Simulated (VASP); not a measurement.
# SrLi16Nb15O47 (a cell with a defect) in VASP: notebook

The runs below take SrLi16Nb15O47 (a cell with a defect) through single point, with PBE.

Program: VASP 6.6.1. These are calculated values, not measurements. Logs are shortened: lines on timing, memory, paths and dates and some standing lists are left out, and cuts for length are marked.

## 1. The cell of the first run

The cell holds a defect, 79 atoms: a = 11.101 Å, b = 11.101 Å, c = 11.101 Å, α = 55.75°, β = 55.75°, γ = 55.75°.

## 2. Single point, PBE, collinear spin

Input file INCAR:

```
SYSTEM = SrLi16Nb15O47
PREC = Accurate
ENCUT = 520
EDIFF = 1E-6
ISMEAR = -1
SIGMA = 0.01
LREAL = Auto
LASPH = .TRUE.
NELM = 150
ALGO = Normal
ISIF = 2
LWAVE = .FALSE.
LCHARG = .FALSE.
ISPIN = 2
MAGMOM = 0 0 0 0 0 0 0 0 0 0 0 0 0 0 0 0 0.01 0 0 0 0 0 0 0 0 -0.01 0 0 -0.01 0 0 0 0 0 0 0.01 0 0 0 0 0 0.01 0 0.03 0 0 0 0 0 0 0 0 0 0.01 0 0.51 0 0.39 0 0 0.02 0 0 0 0 0 0 0 0 0 0 0 0 0 0 0 0 0 0
LORBIT = 11
NUPDOWN = 1.0
LMAXMIX = 4
GGA = PE
NBANDS = 316
NCORE = 4
```

Input file KPOINTS:

```
regular mesh
0
G
  1 1 1
  0 0 0
```

Input file POSCAR:

```
SrLi16Nb15O47
1.0
    5.1899002704      2.9963903182      9.3444464955
   -5.1899002704      2.9963903182      9.3444464955
    0.0000000000     -5.9927806363      9.3444464955
Li Sr Nb O
16 1 15 47
Direct
    0.3562842922      0.3562446553      0.3630328011
    0.0978454790      0.1019955574      0.1187082135
    0.3720169579      0.3608026379      0.8865832757
    0.1048495759      0.1121491412      0.6187180899
    0.3636822540      0.8531951408      0.3567455471
    0.1087073418      0.6079979842      0.1091073954
    0.3591232273      0.8514825046      0.8548423396
    0.0718767271      0.6372780394      0.5974215368
    0.8630961543      0.3569634943      0.3611248609
    0.6050017250      0.1081430385      0.1131781442
    0.8637281636      0.3532586866      0.8609455494
    0.6117892805      0.1014684526      0.6096717716
    0.8675658194      0.8555347686      0.3561814046
    0.6080189666      0.6150005413      0.1059212935
    0.8543570720      0.8609969503      0.8649746686
    0.6086455544      0.5975723794      0.6088637022
    0.4868200252      0.4789702980      0.5141702491
    0.2458837051      0.2474222524      0.2559092108
    0.4966579209      0.5002698854      0.9999876472
    0.2470947644      0.2329489024      0.7641218355
    0.5031750344      0.9942588093      0.4983702051
    0.2624533983      0.7455997607      0.2440717816
    0.4946539075      1.0077189863      0.9973446103
    0.2498626318      0.7516158881      0.7475832863
    1.0004552113      0.5013587478      0.4985762277
    0.7476243204      0.2444882215      0.2464285118
    0.9981212385      0.5041341414      0.9946111094
    0.7549089576      0.2444497767      0.7573475198
    0.9957750826      0.9966910714      0.5133685705
    0.7475046948      0.7454443426      0.2487625483
    0.9967593437      0.9891001091      1.0126178638
    0.7431091730      0.7513324828      0.7530128602
    0.1415177207      0.3210502602      0.4446440582
    0.3192997324      0.4454823416      0.1388507441
    0.4409819521      0.1430023532      0.3256022271
    0.1955296706      0.0688154447      0.3899848535
    0.3957363691      0.1916769621      0.0766606515
    0.0742990365      0.3875359832      0.1900480551
    0.1496419455      0.3309893740      0.9246564761
    0.4439409206      0.1634590702      0.8103708026
    0.2054338127      0.0554357290      0.8835127012
    0.3986733799      0.2164762033      0.5673345945
    0.0810439791      0.3933640140      0.6914619043
    0.1315039030      0.8276801690      0.4462670227
    0.3108353245      0.9669746571      0.1226987567
    0.4354867757      0.6754508178      0.2875831659
    0.1953135139      0.5729023244      0.3949498028
    0.3842159808      0.6974927441      0.0619388416
    0.0681768870      0.8997732737      0.1899455804
    0.1362245869      0.8166692648      0.9491726494
    0.3183414402      0.9496514795      0.6432347826
    0.4456414304      0.6379127523      0.8190216263
    0.2012355260      0.5684776418      0.8819597725
    0.3795209508      0.7118233266      0.5673268288
    0.0637603098      0.8931258128      0.6994075174
    0.6990682479      0.2708216478      0.4346217364
    0.8254893015      0.4458127147      0.1279856009
    0.9437079556      0.1427085333      0.3234328616
    0.6983049778      0.0621683064      0.3781585863
    0.9018294583      0.1955016266      0.0651058592
    0.5647282362      0.3936306600      0.2031852082
    0.6431039474      0.3175038102      0.9552386773
    0.8259585385      0.4450017391      0.6432327770
    0.9464166504      0.1411617089      0.8276217833
    0.6973474586      0.0676469839      0.8921950284
    0.8954786484      0.1956670819      0.5734470408
    0.5725713656      0.3864423524      0.7185327398
    0.6312547151      0.8173729556      0.4465990837
    0.8151878293      0.9432568010      0.1433599668
    0.9461499183      0.6409827897      0.3206560988
    0.7083761464      0.5655359969      0.3844098423
    0.8934666956      0.6929359325      0.0661160703
    0.5695377873      0.8874404299      0.1906340885
    0.6333280294      0.8290395601      0.9401470588
    0.8167882830      0.9455735625      0.6426150508
    0.9428531711      0.6450097211      0.8152957497
    0.6916761485      0.5730884421      0.8926279438
    0.8846417326      0.6985670671      0.5714667701
    0.5676627207      0.8967818413      0.6917482424
```

Potentials or basis: VASP PAW PBE potentials, release 64 (Li_sv, Sr_sv, Nb_sv, O).

Run with:

```
> cat potpaw_PBE.64/Li_sv/POTCAR potpaw_PBE.64/Sr_sv/POTCAR potpaw_PBE.64/Nb_sv/POTCAR potpaw_PBE.64/O/POTCAR > POTCAR
> mpirun -np 4 vasp_gam > vasp.out
```

OUTCAR:

```text
SYSTEM = SrLi16Nb15O47
   PREC = Accurate
   ENCUT = 520
   EDIFF = 1E-6
   ISMEAR = -1
   LREAL = Auto
   LASPH = .TRUE.
   NELM = 150
   ISIF = 2
   ISPIN = 2
   LORBIT = 11
   NUPDOWN = 1.0
   GGA = PE

 ion  position               nearest neighbor table
   1  0.356  0.356  0.363-  42 2.05  61 2.07  47 2.12  35 2.20  33 2.21  17 3.78
   2  0.098  0.102  0.119-  45 1.97  58 2.05  49 2.08  60 2.09
   3  0.372  0.361  0.887-  37 1.91  67 1.99  53 1.99  17 3.21
   4  0.105  0.112  0.619-  64 2.05  51 2.08  33 2.10  66 2.21
   5  0.364  0.853  0.357-  54 2.00  73 2.05  46 2.09  36 2.13  17 3.21
   6  0.109  0.608  0.109-  50 2.04  34 2.07  70 2.09  72 2.25  38 2.27
   7  0.359  0.851  0.855-  41 2.00  48 2.01  79 2.11  51 2.16  52 2.18  50 2.25
   8  0.072  0.637  0.597-  78 1.93  44 2.01  76 2.03  47 2.16  43 2.25  17 3.62
   9  0.863  0.357  0.361-  71 2.02  56 2.07  66 2.09  38 2.09  58 2.22  17 3.23
  10  0.605  0.108  0.113-  69 2.07  62 2.08  35 2.10  37 2.15  65 2.27
  11  0.864  0.353  0.861-  60 2.04  64 2.17  77 2.17  43 2.17  63 2.22  62 2.23
  12  0.612  0.101  0.610-  56 2.02  75 2.02  40 2.13  42 2.15  79 2.16  17 3.27
  13  0.868  0.856  0.356-  59 2.03  49 2.05  78 2.06  70 2.22  69 2.28
  14  0.608  0.615  0.106-  46 1.98  74 2.09  57 2.11  77 2.23  61 2.28  17 3.51
  15  0.854  0.861  0.865-  65 2.02  72 2.04  55 2.07  74 2.28
  16  0.609  0.598  0.609-  52 2.10  67 2.11  68 2.12  63 2.13  71 2.24  17 3.14
  17  0.487  0.479  0.514-  46 2.33  56 2.34  67 2.41  54 2.43  71 2.48  16 3.14   3 3.21   5 3.21
                             9 3.23  42 3.23  40 3.23  12 3.27  14 3.51   8 3.62  20 3.68  22 3.75
  18  0.246  0.247  0.256-  36 1.86  38 1.88  37 1.90  33 2.13  35 2.16  34 2.19
  19  0.497  0.500  1.000-  34 1.87  62 1.88  52 1.88  48 2.12  77 2.18  61 2.23
  20  0.247  0.233  0.764-  41 1.80  43 1.89  42 1.90  39 2.05  40 2.13  17 3.68
  21  0.503  0.994  0.498-  68 1.85  35 1.88  51 1.89  59 2.12  79 2.13  42 2.43
  22  0.262  0.746  0.244-  46 1.86  48 1.88  47 1.90  49 2.02  45 2.26  44 2.26  17 3.75
  23  0.495  0.008  0.997-  45 1.85  74 1.89  40 1.95  37 2.14  73 2.15  65 2.17
  24  0.250  0.752  0.748-  54 1.82  53 1.89  55 1.91  52 2.16  50 2.18  51 2.19  17 3.87
  25  0.000  0.501  0.499-  63 1.86  70 1.87  33 1.89  47 2.18  78 2.18  43 2.21
  26  0.748  0.244  0.246-  61 1.87  59 1.88  60 1.89  56 2.00  58 2.23  57 2.25  17 3.81
  27  0.998  0.504  0.995-  57 1.85  76 1.89  39 1.92  72 2.11  38 2.18  53 2.19
  28  0.755  0.244  0.757-  67 1.84  65 1.88  66 1.90  64 2.14  62 2.20  63 2.20  17 3.92
  29  0.996  0.997  0.513-  75 1.86  44 1.86  58 1.97  55 2.06  66 2.15  36 2.19
  30  0.748  0.745  0.249-  71 1.82  73 1.89  72 1.91  69 2.18  68 2.18  70 2.21  17 4.00
  31  0.997  0.989  0.013-  69 1.86  50 1.87  64 1.93  49 2.04  60 2.19  41 2.23
  32  0.743  0.751  0.753-  77 1.86  79 1.89  78 1.90  74 2.13  76 2.16  75 2.17
  33  0.142  0.321  0.445-  25 1.89   4 2.10  18 2.13   1 2.21
  34  0.319  0.445  0.139-  19 1.87   6 2.07  18 2.19
  35  0.441  0.143  0.326-  21 1.88  10 2.10  18 2.16   1 2.20
  36  0.196  0.069  0.390-  18 1.86   5 2.13  29 2.19
  37  0.396  0.192  0.077-  18 1.90   3 1.91  23 2.14  10 2.15
  38  0.074  0.388  0.190-  18 1.88   9 2.09  27 2.18   6 2.27
  39  0.150  0.331  0.925-  27 1.92  20 2.05
  40  0.444  0.163  0.810-  23 1.95  12 2.13  20 2.13  17 3.23
  41  0.205  0.055  0.884-  20 1.80   7 2.00  31 2.23
  42  0.399  0.216  0.567-  20 1.90   1 2.05  12 2.15  21 2.43  17 3.23
[... 378 lines left out ...]
      2     -51.1439      1.00000
      3     -51.1274      1.00000
      4     -51.1192      1.00000
      5     -51.0839      1.00000
      6     -51.0725      1.00000
[... 271 lines left out ...]
    278       7.2102      0.00000
    279       7.2805      0.00000
 Fermi energy:         3.5465870561

 spin component 2

 k-point     1 :       0.0000    0.0000    0.0000
  band No.  band energies     occupation
      1     -51.1825      1.00000
      2     -51.1440      1.00000
      3     -51.1343      1.00000
      4     -51.1197      1.00000
      5     -51.0838      1.00000
      6     -51.0729      1.00000
[... 271 lines left out ...]
    278       7.2177      0.00000
    279       7.2837      0.00000
 [bands above 279 left out]

------------------------ aborting loop because EDIFF is reached ----------------------------------------

  FORCE on cell =-STRESS in cart. coord.  units (eV):
  Direction    XX          YY          ZZ          XY          YZ          ZX
  --------------------------------------------------------------------------------------
  -------------------------------------------------------------------------------------
  Total        4.4469142      8.7443831      9.3317415     -0.3767889      2.3349420     -2.0703976
  in kB        8.1716000     16.0685810     17.1479044     -0.6923831      4.2906635     -3.8045397
  external PRESSURE =      13.7960285 kB  Pullay stress =       0.0000000 kB

 VOLUME and BASIS-vectors are now :
 -----------------------------------------------------------------------------
  energy-cutoff  :      520.00
  volume of cell :      871.89
      direct lattice vectors                 reciprocal lattice vectors
     5.189900270  2.996390318  9.344446495     0.096340965  0.055622482  0.035671811
    -5.189900270  2.996390318  9.344446495    -0.096340965  0.055622482  0.035671811
     0.000000000 -5.992780636  9.344446495     0.000000000 -0.111244964  0.035671811

 POSITION                                       TOTAL-FORCE (eV/Angst)
 -----------------------------------------------------------------------------------
      0.00021     -0.04056     10.05053        -0.001161     -0.006929      0.005952
     -0.02154     -0.11259      2.97667        -0.010385     -0.003405     -0.001197
      0.05820     -3.11729     15.13242        -0.014718     -0.001483     -0.003737
     -0.03788     -3.05763      7.80931         0.004387     -0.003418     -0.004673
     -2.54052      1.50834     14.70464        -0.003650      0.001406     -0.002173
     -2.59127      1.49367      7.71676         0.000722      0.006721     -0.002135
[... 71 lines left out ...]
      0.96571      1.31924     20.13425        -0.008030     -0.013833     -0.008656
     -1.70810      0.24255     20.14843        -0.000114      0.012191     -0.009300
 -----------------------------------------------------------------------------------
    total drift:                                0.003068     -0.008039     -0.010450

  FREE ENERGIE OF THE ION-ELECTRON SYSTEM (eV)
  ---------------------------------------------------
  free  energy   TOTEN  =      -619.9797580555 eV

  energy  without entropy=     -619.9797580555  energy(sigma->0) =     -619.97975806

 total charge

# of ion       s       p       d       tot
------------------------------------------
    1        2.014   0.046   0.000   2.060
    2        2.016   0.050   0.000   2.066
    3        2.020   0.054   0.000   2.074
    4        2.013   0.045   0.000   2.058
    5        2.015   0.047   0.000   2.062
    6        2.013   0.045   0.000   2.058
[... 71 lines left out ...]
   78        1.567   3.512   0.000   5.079
   79        1.569   3.503   0.000   5.072
--------------------------------------------------
tot        141.286 262.597  32.171 436.054

 magnetization (x)

# of ion       s       p       d       tot
------------------------------------------
    1        0.000  -0.000   0.000  -0.000
    2        0.001   0.001   0.000   0.002
    3       -0.000   0.000   0.000   0.000
    4        0.000  -0.000   0.000   0.000
    5       -0.000  -0.000   0.000  -0.000
    6       -0.000  -0.000   0.000  -0.000
[... 71 lines left out ...]
   78       -0.000   0.000   0.000   0.000
   79       -0.000   0.000   0.000   0.000
--------------------------------------------------
tot          0.018   0.840  -0.024   0.834
```

Wall time 11 min (4 MPI ranks of AMD EPYC 9755, shared host); peak memory 0.52 GiB.

What came out:

```yaml
Free_energy: -619.9798 eV
Largest_force: 0.075 eV/Å
Net_moment: 1.00 μB per cell
Site_moments: Li -0.00, +0.00 (each value once); Sr +0.02; Nb -0.00, +0.00, -0.02, -0.01 (each value once); O +0.00, +0.01, +0.02, -0.00, +0.43, +0.34 (each value once) μB
Valence_electrons_inside_the_program's_atomic_spheres: Li 2.06, 2.07, 2.08 (each value once); Sr 8.08; Nb 10.46, 10.60, 10.47, 10.48, 10.41, 10.50, 10.43, 10.45 (each value once); O 5.07, 5.06, 5.09, 5.04, 5.08, 5.03, 5.05, 4.97, 4.98 (each value once)
```

Forces on the atoms (eV/Å):
```
Li  -0.001 -0.007  0.006
Li  -0.010 -0.003 -0.001
Li  -0.015 -0.001 -0.004
Li   0.004 -0.003 -0.005
Li  -0.004  0.001 -0.002
Li   0.001  0.007 -0.002
Li  -0.003  0.001  0.003
Li   0.019  0.011  0.014
Li  -0.005 -0.005 -0.001
Li   0.003  0.001 -0.001
Li  -0.003  0.004 -0.005
Li  -0.001 -0.003 -0.001
Li   0.002  0.001 -0.006
Li   0.001 -0.002 -0.003
Li   0.003  0.002 -0.003
Li   0.009 -0.004  0.001
Sr  -0.022 -0.066 -0.014
Nb   0.005  0.010  0.031
Nb   0.000 -0.002  0.046
Nb  -0.016  0.019  0.046
Nb   0.003  0.007  0.034
Nb  -0.045 -0.002  0.006
Nb   0.000  0.026  0.036
Nb  -0.026 -0.025  0.049
Nb   0.017 -0.001  0.040
Nb  -0.014  0.009  0.033
Nb   0.016  0.022  0.046
Nb   0.013 -0.002  0.033
Nb  -0.001  0.002  0.039
Nb  -0.007  0.030  0.046
Nb  -0.003  0.025  0.052
Nb   0.001 -0.008  0.039
O   -0.004  0.008 -0.009
O    0.009 -0.009 -0.011
O   -0.009 -0.010 -0.007
O   -0.006 -0.016 -0.023
O    0.018 -0.016 -0.012
O   -0.004  0.018 -0.017
O   -0.010  0.015 -0.027
O    0.008 -0.023 -0.012
O    0.001 -0.023 -0.026
O   -0.007 -0.013  0.004
O    0.009 -0.004 -0.009
O    0.015  0.015 -0.014
O    0.020 -0.015 -0.004
O   -0.031  0.046 -0.018
O   -0.007  0.007 -0.005
O    0.004 -0.012 -0.003
O    0.024 -0.002 -0.004
O    0.001  0.006 -0.010
O    0.002 -0.002 -0.012
O   -0.017  0.004 -0.010
O   -0.004 -0.020 -0.027
O   -0.007  0.031 -0.003
O   -0.006  0.022 -0.006
O    0.058  0.034 -0.033
O    0.018 -0.020 -0.029
O   -0.001 -0.021 -0.012
O   -0.019  0.007  0.000
O    0.009 -0.016 -0.009
O    0.029  0.012 -0.008
O    0.003  0.009 -0.012
O    0.001 -0.014 -0.017
O   -0.013 -0.009 -0.015
O   -0.016 -0.008 -0.015
O    0.000 -0.005 -0.013
O    0.016 -0.004  0.016
O    0.008  0.006 -0.010
O    0.006 -0.012 -0.015
O   -0.019  0.001 -0.013
O    0.018 -0.005 -0.012
O    0.005 -0.009 -0.020
O   -0.004  0.003 -0.011
O   -0.003  0.015 -0.020
O    0.010 -0.010 -0.007
O   -0.008 -0.012 -0.004
O   -0.010  0.011 -0.008
O   -0.008 -0.014 -0.009
O    0.000  0.012 -0.009
```

Caveat: the k points lie up to 0.73 Å⁻¹ apart; the cutoff is under 1.25 times the usual one of these potentials, so pressure, stress and relaxed cells hold a basis-set (Pulay) error; the total moment is fixed, so each spin has its own Fermi level and the state may be an excited one.

(Continued in part 2 of 2.)
